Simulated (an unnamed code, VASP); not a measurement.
**Na3C2 in VASP and in the unnamed code**

The input INCAR:

```
PREC = Accurate
ENCUT = 520
EDIFF = 1E-6
ISMEAR = 0
SIGMA = 0.1
LREAL = False
LASPH = True
NELM = 60
ALGO = Normal
ISIF = 2
LWAVE = False
LCHARG = False
GGA = PE
NBANDS = 40
```

File KPOINTS:

```
regular mesh
0
Gamma
  6 6 6
```

POSCAR

```
Na3C2
1.0
    2.9223270274      1.6872062959      5.3190740375
   -2.9223270274      1.6872062959      5.3190740375
    0.0000000000     -3.3744125919      5.3190740375
Na C
6 4
Direct
    0.0562500000      0.4437500000      0.7500000000
    0.7500000000      0.0562500000      0.4437500000
    0.4437500000      0.7500000000      0.0562500000
    0.9437500000      0.5562500000      0.2500000000
    0.2500000000      0.9437500000      0.5562500000
    0.5562500000      0.2500000000      0.9437500000
    0.8521800000      0.8521800000      0.8521800000
    0.6478200000      0.6478200000      0.6478200000
    0.1478200000      0.1478200000      0.1478200000
    0.3521800000      0.3521800000      0.3521800000
```

Input for the unnamed code:

```yaml
crystal:
  lattice:
    - [2.9223270274, 1.6872062959, 5.3190740375]
    - [-2.9223270274, 1.6872062959, 5.3190740375]
    - [0.0, -3.3744125919, 5.3190740375]
  atoms:
    - { symbol: Na, position: [0.05625, 0.44375, 0.75] }
    - { symbol: Na, position: [0.75, 0.05625, 0.44375] }
    - { symbol: Na, position: [0.44375, 0.75, 0.05625] }
    - { symbol: Na, position: [0.94375, 0.55625, 0.25] }
    - { symbol: Na, position: [0.25, 0.94375, 0.55625] }
    - { symbol: Na, position: [0.55625, 0.25, 0.94375] }
    - { symbol: C, position: [0.85218, 0.85218, 0.85218] }
    - { symbol: C, position: [0.64782, 0.64782, 0.64782] }
    - { symbol: C, position: [0.14782, 0.14782, 0.14782] }
    - { symbol: C, position: [0.35218, 0.35218, 0.35218] }
basis:
  ecutwfc: 420
kpoints:
  mp_grid: { grid: [6, 6, 6] }
hamiltonian:
  xc: pbe
scf:
  occupations: { method: gaussian, width: 0.1 }
  lower_state_search: "off"
output:
  forces: true
  stress: true
  eigenvalues: true
```

Alike in both runs: task single point; functional PBE; k mesh 6 × 6 × 6; occupations gaussian, width 0.1 eV; no spin polarisation.

|  | VASP | unnamed code |
| --- | --- | --- |
| version | VASP 6.6.1 | unnamed code |
| potentials or method | VASP PAW PBE potentials, release 64 (Na_pv, C) | scalar-relativistic, plane waves, PAW |
| plane-wave cutoff (eV) | 520 | 420 |
| valence electrons in the cell | 58 | 70 |

|  | VASP | unnamed code | unnamed code less VASP |
| --- | --- | --- | --- |
| gap on the k mesh at the Fermi level (eV) | none | none | - |
| pressure (GPa) | 11.1 | 10.9 | -0.17 |
| traceless stress, the component that is largest in VASP (GPa) | -1.60 | -1.58 | +0.017 |
| rms of the force components (eV/Å) | 0.360 | 0.359 | -0.0012 |

Atom by atom the forces differ by 0.002 eV/Å (rms over components). A gap of «none» marks a metal or a gap that the smearing closes. VASP's potentials hold 58 valence electrons a cell and the unnamed code's 70, so a difference there can come from the potentials and not from the codes.

Time and hardware:

|  | VASP | unnamed code |
| --- | --- | --- |
| wall time | not given | 12 s |
| run on | 1 core | 1 thread |
| processor | Intel Xeon 6975P-C (Granite Rapids) | Arm Neoverse V1 |
| launch command | `mpirun -np 1 vasp_std > vasp.out` | `dft run input.yaml --threads 1 --pin off --max-ram 2560MiB --backend cpu --events-out ev --progress --plain --runs-dir out` |

Each run was timed once on a host shared with other jobs, which can slow it. A run may also have computed things that aren't shown. The unnamed code was a development build.
